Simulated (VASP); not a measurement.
Here is a VASP 6.6.1 calculation.

File POSCAR:

```
CSO
1.0
    9.0057580000      0.0000000000      0.0000000000
    0.0000000000      9.0057580000      0.0000000000
    0.0000000000      0.0000000000      9.0057580000
O C S
8 8 8
Direct
    0.8034304275      0.0023540495      0.0482580145
    0.5288949581      0.4933510316     -0.0265718888
    0.4709320415      0.8428940684      0.5365567229
    0.2602001964      0.3661990473      0.7401820036
    0.1979622370      0.4487795475      0.1696359152
    0.5925542303      0.1868582300      0.6832184476
    1.0240337349      0.5783077893      0.9046323474
    0.4923405670      0.2699495145      0.2334950595
    0.8135461779     -0.0008439045      0.1742773901
    0.5766421883      0.5349133299      0.0818809477
    0.4059291844      0.8185207730      0.6422779737
    0.2519943352      0.2913358320      0.6346384169
    0.1548897938      0.5128052519      0.2749241097
    0.6062787830      0.3037612159      0.6332948320
    0.9769527451      0.4549089594      0.9096846706
    0.4355213631      0.1867249820      0.1519805440
    0.8423610761      0.0190433720      0.3401823589
    0.6890591553      0.6228570654      0.1921659454
    0.3032393276      0.7759480102      0.7788128440
    0.2035586566      0.1683034343      0.5175577669
    0.0865002146      0.5942753514      0.4084053780
    0.6376142908      0.4654799740      0.5899669967
    0.9019895938      0.2995861092      0.9242309198
    0.3871301005      0.0690558196      0.0263609127
```

Contents of INCAR.step1:

```
  PREC = Accurate
  ENCUT = 580
  ISMEAR = -1
  SIGMA = 0.02
  LREAL = False
  LASPH = True
  NELM = 120
  NBANDS = 82
  GGA = PE
  ALGO = Normal
  EDIFF = 1E-5
  LWAVE = True
  LCHARG = False
  GGA_COMPAT = False
```

The input INCAR.step2:

```
  PREC = Accurate
  ENCUT = 580
  EDIFF = 1E-6
  ISMEAR = -1
  SIGMA = 0.02
  LREAL = False
  LASPH = True
  NELM = 120
  ALGO = Normal
  ISIF = 2
  LWAVE = False
  LCHARG = False
  METAGGA = R2SCAN
  LMIXTAU = True
  IVDW = 12
  VDW_S6 = 1.0
  VDW_S8 = 0.78981345
  VDW_A1 = 0.49484001
  VDW_A2 = 5.73083694
  NBANDS = 82
  ISTART = 1
  GGA_COMPAT = False
```

Contents of KPOINTS:

```
Automatic mesh
0
Gamma
  1 1 1
```

Potentials or basis: VASP PAW PBE potentials, release 64 (O, C, S).

The run is started by

```console
$ cat potpaw_PBE.64/O/POTCAR potpaw_PBE.64/C/POTCAR potpaw_PBE.64/S/POTCAR > POTCAR
$ cp INCAR.step1 INCAR
$ mpirun -np 1 vasp_gam > vasp.out
$ cp INCAR.step2 INCAR
$ mpirun -np 1 vasp_gam > vasp.out
```

Problem. What does it give for the largest force?

Solution. 6.325 eV/Å.

Problem. Estimate the pressure.

Solution. -0.1 GPa.

Problem. Estimate the dispersion energy per atom.

Solution. -0.037 eV.

Stress tensor (GPa, compression positive):
```
-0.70 -0.48 -0.13
-0.48 -0.83 -0.75
-0.13 -0.75  1.11
```

Caveat: the k points lie up to 0.70 Å⁻¹ apart; the PAW data sets were made with another functional, which shifts forces and pressure a little.

Timing: the r2SCAN+D3(BJ) single point behind this (24 atoms in its input) took 6.9 min of wall time on one MPI rank of Intel Xeon 8481C. The host was shared, so the time is rough.
